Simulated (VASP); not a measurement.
Si4B:

```
Si B
1.0
     0.00000    4.25775    4.25775
     4.25775    0.00000    4.25775
     4.25775    4.25775    0.00000
Si B
8 2
Direct
  0.29193 0.70807 0.70807
  0.70807 0.29193 0.29193
  0.70807 0.29193 0.70807
  0.29193 0.70807 0.29193
  0.70807 0.70807 0.29193
  0.29193 0.29193 0.70807
  0.00000 0.00000 0.00000
  0.50000 0.50000 0.50000
  0.25000 0.25000 0.25000
  0.75000 0.75000 0.75000
```

The cell was generated, and may not be a known phase.

| Quantity | Value |
| --- | --- |
| Program | VASP 6.6.1 |
| Task | relaxation of cell and atoms |
| Functional | PBE |
| Potentials or basis | VASP PAW PBE potentials, release 64 (Si, B) |
| Cutoff | 500 eV |
| k mesh | 3 × 3 × 3 |
| Occupations | gaussian, width 0.2 eV |
| Spin | no spin polarisation |

At the start: pressure 49.4 GPa; volume 15.44 Å³/atom.

Q: Where does the relaxation end?

A: Over 10 steps the energy falls by 1684.2 meV/atom and the volume is 18.82 Å³/atom (+21.9 %); space group Fm-3m (No. 225, to 0.1 Å) before, Pm-3m (No. 221, to 0.1 Å).

Step by step:
```csv
step,energy change (eV),largest force (eV/Å),pressure (GPa),volume (Å³)
1,0.0000,16.3724,49.36,154.37
2,-9.0121,3.9958,1.65,286.87
3,-11.1716,3.1683,-0.79,266.05
4,-12.8297,2.6350,-2.59,249.70
5,-16.7389,0.2830,-2.57,198.23
6,-16.6584,1.0392,1.48,185.76
7,-16.8166,0.0869,-1.48,193.60
8,-16.8196,0.2087,-1.11,192.38
9,-16.8405,0.0866,-0.19,189.15
10,-16.8417,0.0447,0.11,188.18
```

Final structure:
```
CELL_PARAMETERS angstrom
0.00000 4.54831 4.54831
4.54831 0.00000 4.54831
4.54831 4.54831 0.00000
ATOMIC_POSITIONS crystal
Si 0.25029 0.74971 0.74971
Si 0.74971 0.25029 0.25029
Si 0.74971 0.25029 0.74971
Si 0.25029 0.74971 0.25029
Si 0.74971 0.74971 0.25029
Si 0.25029 0.25029 0.74971
Si 0.00000 0.00000 0.00000
Si 0.50000 0.50000 0.50000
B 0.25000 0.25000 0.25000
B 0.75000 0.75000 0.75000
```

Caveat: the k points lie up to 0.40 Å⁻¹ apart in the final cell, too coarse for converged energies and pressures of a metal; the volume moved by over 15 % at a fixed basis, so the end points are rough; the relaxation stopped at a loose force limit of 0.08 eV/Å, so its end isn't a converged minimum.

Time and hardware: the PBE cell relaxation behind this (10 atoms in its input) took 4.1 min of wall time on one MPI rank of Intel Xeon 8481C. Command: `mpirun -np 1 vasp_std > vasp.out`. The host was shared with other jobs.
